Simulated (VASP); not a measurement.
A run of VASP 6.6.1:

INCAR

```
ALGO     = Fast           # electronic algorithm
EDIFF    = 1E-6           # SCF threshold, eV
ENCUT    = 520            # plane-wave cutoff, eV
GGA      = PE             # functional
ISIF     = 2              # what is computed and relaxed
ISMEAR   = 0              # smearing method
LASPH    = True           # aspherical terms in the spheres
LCHARG   = False          # write CHGCAR
LREAL    = False          # projectors in reciprocal space
LWAVE    = False          # write WAVECAR
NBANDS   = 31             # bands
NELM     = 100            # most SCF steps
PREC     = Accurate       # precision mode
SIGMA    = 0.2            # smearing width, eV
```

Contents of KPOINTS:

```
k-points
0
Gamma
  6 6 4
```

File POSCAR:

```
Be5Ir
1.0
   -0.0006407435     -0.0002685407      3.5276256633
    4.1885575675      0.0008874260      0.0011395406
    0.0016631144      7.3030345413      0.0010537801
Be Ir
10 2
Direct
    0.0000030506     -0.0013546329      0.3325513020
   -0.0000013336      0.4997461596      0.8319862681
    0.0000070788      0.4984914797      0.1673525094
   -0.0000075156     -0.0007256238      0.6679133717
    0.4999866729      0.8971357783      0.5005598186
    0.5000146886      0.3973784397     -0.0004588749
    0.5000034363      0.3011574513      0.3011156260
    0.5000072152      0.8047218114      0.8030994196
    0.5000059687      0.8012240765      0.1989325828
    0.4999776775      0.3046406363      0.6970418740
   -0.0000393497      0.4986854009      0.4994289474
    0.0000424101     -0.0011009769      0.0004771556
```

Potentials or basis: VASP PAW PBE potentials, release 64 (Be, Ir).

Launch:

```console
$ cat potpaw_PBE.64/Be/POTCAR potpaw_PBE.64/Ir/POTCAR > POTCAR
$ mpirun -np 1 vasp_std > vasp.out
```

Hardware: 1 thread of Oxide Virtual Turin-like Processor, with other jobs on the host.

Q: How long does it take, and how much memory?

A: It took 4.3 min on 1 thread of Oxide Virtual Turin-like Processor, on a shared host, peak memory 0.31 GiB. Counts: scf iterations 16, k points 76.
